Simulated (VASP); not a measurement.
CuB16P16 (a cell with a defect): single point with PBE

The system is CuB16P16 (a cell with a defect).

```
B P Cu
1.0
    -4.54810    4.54810   -4.54810
     4.54810    4.54810    4.54810
     4.54810   -4.54810   -4.54810
B P Cu
16 16 1
Direct
  0.00007 0.00091 0.99880
  0.98832 0.23768 0.73146
  0.99957 0.50066 0.49855
  0.01114 0.74908 0.24289
  0.24658 0.99559 0.74630
  0.25282 0.24793 0.49943
  0.24356 0.49227 0.25025
  0.23648 0.74927 0.99211
  0.49981 0.00389 0.50504
  0.49976 0.26198 0.24286
  0.49970 0.48492 0.99133
  0.49975 0.74898 0.74341
  0.76317 0.01262 0.25541
  0.75308 0.24881 0.99960
  0.74682 0.49498 0.74642
  0.75611 0.74852 0.50659
  0.99989 0.99949 0.74951
  0.00436 0.25260 0.49531
  0.99980 0.49945 0.24944
  0.99528 0.74804 0.99078
  0.24987 0.99787 0.49938
  0.24953 0.24811 0.24958
  0.22231 0.46967 0.98839
  0.24972 0.74812 0.74502
  0.49981 0.02889 0.26609
  0.49982 0.24414 0.99059
  0.49981 0.49933 0.74515
  0.49982 0.74793 0.49202
  0.74985 0.99812 0.99502
  0.74969 0.24786 0.74937
  0.75004 0.49831 0.49979
  0.77729 0.74729 0.26601
  0.49985 0.75011 0.11645
```

```
Program                : VASP 6.6.1
Task                   : single point
Functional             : PBE
Potentials or basis    : VASP PAW PBE potentials, release 64 (B, P, Cu)
Cutoff                 : 520 eV
k mesh                 : 1 × 1 × 1
Occupations            : fermi-dirac, width 0.01 eV
Spin                   : no spin polarisation
Dipole correction      : no
Charge                 : 1
Further INCAR settings : LREAL = Auto; ALGO = Normal; EDIFF = 1e-06; NBANDS = 92; NELECT = 138.0
```

| Item | Value |
| --- | --- |
| Largest force | 1.110 eV/Å |

Forces on the atoms (eV/Å):
```
B    0.044 -0.007 -0.015
B    0.011  0.001 -0.021
B    0.044 -0.015 -0.007
B    0.010 -0.017  0.000
B    0.022 -0.023 -0.011
B    0.014 -0.013 -0.022
B    0.045 -0.027 -0.037
B    0.067 -0.057  0.035
B    0.050 -0.044 -0.044
B   -0.030 -0.039 -0.040
B   -0.002 -0.055 -0.058
B   -0.047  0.043  0.041
B    0.071  0.039 -0.057
B    0.021 -0.009 -0.020
B    0.013 -0.023 -0.014
B    0.047 -0.037 -0.026
P    0.029 -0.017 -0.017
P    0.033  0.018 -0.021
P    0.031 -0.024 -0.014
P    0.035 -0.022  0.021
P    0.023 -0.037  0.003
P    0.003 -0.011 -0.040
P    0.077 -0.077 -0.065
P    0.003  0.002  0.011
P    0.068 -0.105 -0.107
P   -0.003 -0.025 -0.025
P   -0.008 -0.008 -0.007
P   -0.047  0.083  0.082
P    0.005  0.011  0.001
P    0.019  0.002 -0.037
P    0.002 -0.039 -0.010
P    0.072 -0.063 -0.084
Cu  -0.719  0.593  0.604
```

Levels at points of the mesh, in eV from the Fermi level:
```csv
k point,band 65,band 66,band 67,band 68,band 69,band 70,band 71,band 72,band 73,band 74
"(0.00, 0.00, 0.00)",-2.06,-2.05,-0.61,-0.29,-0.26,0.54,0.79,0.81,0.82,1.17
```

Run time: 3.4 min on 1 thread of Intel Xeon 8481C (shared host), peak memory 0.46 GiB.

Caveat: the k points lie up to 0.98 Å⁻¹ apart, too coarse for converged energies, forces and pressures; the cell carries a net charge on a neutralising background, which shifts energy and pressure; the cell is charged against a uniform background, so pressure and absolute levels hang on convention.
